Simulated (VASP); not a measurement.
Wanted: the native input for a VASP 6.6.1 run.

| Quantity | Value |
| --- | --- |
| Task | single point |
| Functional | r2SCAN |
| Potentials or basis | VASP PAW PBE potentials, release 64 (N, In_d, As) |
| Cutoff | 520 eV |
| k mesh | 6 × 6 × 6 |
| Occupations | fermi-dirac, width 0.02 eV |
| Spin | no spin polarisation |
| Dipole correction | no |
| Further INCAR settings | ALGO = Normal; EDIFF = 1e-06; NBANDS = 26 |

In2AsN:

```
CELL_PARAMETERS angstrom
3.92913 0.00000 0.00000
0.00000 3.92913 0.00000
0.00000 0.00000 5.52263
ATOMIC_POSITIONS crystal
N 0.00000 0.00000 0.00000
In 0.00000 0.50000 0.80027
In 0.50000 0.00000 0.19973
As 0.50000 0.50000 0.50000
```

The input as run:

POSCAR

```
In2AsN
1.0
    3.9291293701      0.0000000000      0.0000000000
    0.0000000000      3.9291293701      0.0000000000
    0.0000000000      0.0000000000      5.5226331427
N In As
1 2 1
Direct
    0.0000000000      0.0000000000      0.0000000000
    0.0000000000      0.5000000000      0.8002685073
    0.5000000000      0.0000000000      0.1997314927
    0.5000000000      0.5000000000      0.5000000000
```

INCAR.step1

```
SYSTEM = In2AsN
  PREC = Accurate
  ENCUT = 520
  ISMEAR = -1
  SIGMA = 0.02
  LREAL = .FALSE.
  LASPH = .TRUE.
  NELM = 100
  NBANDS = 26
  GGA = PE
  ALGO = Normal
  EDIFF = 1E-4
  LWAVE = .TRUE.
  LCHARG = .FALSE.
```

INCAR.step2

```
SYSTEM = In2AsN
  PREC = Accurate
  ENCUT = 520
  EDIFF = 1E-6
  ISMEAR = -1
  SIGMA = 0.02
  LREAL = .FALSE.
  LASPH = .TRUE.
  NELM = 100
  ALGO = Normal
  ISIF = 2
  LWAVE = .FALSE.
  LCHARG = .FALSE.
  METAGGA = R2SCAN
  LMIXTAU = .TRUE.
  NBANDS = 26
  ISTART = 1
```

KPOINTS

```
regular mesh
0
G
  6 6 6
  0 0 0
```

Potentials or basis: VASP PAW PBE potentials, release 64 (N, In_d, As).

Run with:

```sh
$ cat potpaw_PBE.64/N/POTCAR potpaw_PBE.64/In_d/POTCAR potpaw_PBE.64/As/POTCAR > POTCAR
$ cp INCAR.step1 INCAR
$ mpirun -np 1 vasp_std > vasp.out
$ cp INCAR.step2 INCAR
$ mpirun -np 1 vasp_std > vasp.out
```

It gave:

The pressure is 0.1 GPa, the largest force is 0.043 eV/Å and the band gap on the k mesh is zero (filled and empty bands touch).

Caveat: semilocal functionals underestimate gaps, and a narrow one can read as zero; the PAW data sets were made with another functional, which shifts forces and pressure a little; spin-orbit coupling is left out, which moves the levels of the heavy elements.

Wall time 2.7 min on 1 thread of Intel(R) Xeon(R) 6975P-C (Granite Rapids), with other jobs on the host, peak memory 0.25 GiB.
